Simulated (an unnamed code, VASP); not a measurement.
Ni2Ge in VASP and in the unnamed code

```
Ni Ge
1.0
     3.97196    0.00000    0.00000
    -1.98598    3.43982    0.00000
     0.00000    0.00000    5.01406
Ni Ge
4 2
Direct
  0.66667 0.33333 0.30235
  0.33333 0.66667 0.69765
  0.00000 0.00000 0.00000
  0.00000 0.00000 0.50000
  0.66667 0.33333 0.79646
  0.33333 0.66667 0.20354
```

Change from the starting cell: mode 4 (96.0 1/cm) frozen in, largest displacement +0.263 Å.

Alike in both runs: task single point; functional PBEsol; k mesh 12 × 12 × 10; occupations gaussian, width 0.15 eV; no spin polarisation.

|  | VASP | unnamed code |
| --- | --- | --- |
| version | VASP 6.6.1 | unnamed code |
| potentials or method | VASP PAW PBE potentials, release 64 (Ni, Ge_d) | scalar-relativistic, plane waves, PAW |
| plane-wave cutoff (eV) | 520 | 420 |
| valence electrons in the cell | 68 | 100 |

VASP gave:

* gap on the k mesh at the Fermi level (eV): none
* pressure (GPa): -0.2
* traceless stress, the component that is largest in VASP (GPa): -0.44
* rms of the force components (eV/Å): 0.267

Question: Estimate the unnamed code's values.

Answer: gap on the k mesh at the Fermi level (eV): none; pressure (GPa): -0.5; traceless stress, the component that is largest in VASP (GPa): -0.39; rms of the force components (eV/Å): 0.269.

VASP's potentials were made for PBE, not for PBEsol. Atom by atom the forces differ by 0.005 eV/Å (rms over components). A gap of «none» marks a metal or a gap that the smearing closes. VASP's potentials hold 68 valence electrons a cell and the unnamed code's 100, so a difference there can come from the potentials and not from the codes.

Run times:

- unnamed code: 33 s of wall time on 2 threads of an Arm Neoverse V1, started by `dft run input.yaml --threads 2 --pin off --max-ram 5120MiB --backend cpu --events-out ev --progress --plain --runs-dir out`.

Each time is that of a single run on a host shared with other jobs, which can slow it. A run may also have computed things that aren't shown. The unnamed code was a development build. These times show the scale of the cost.
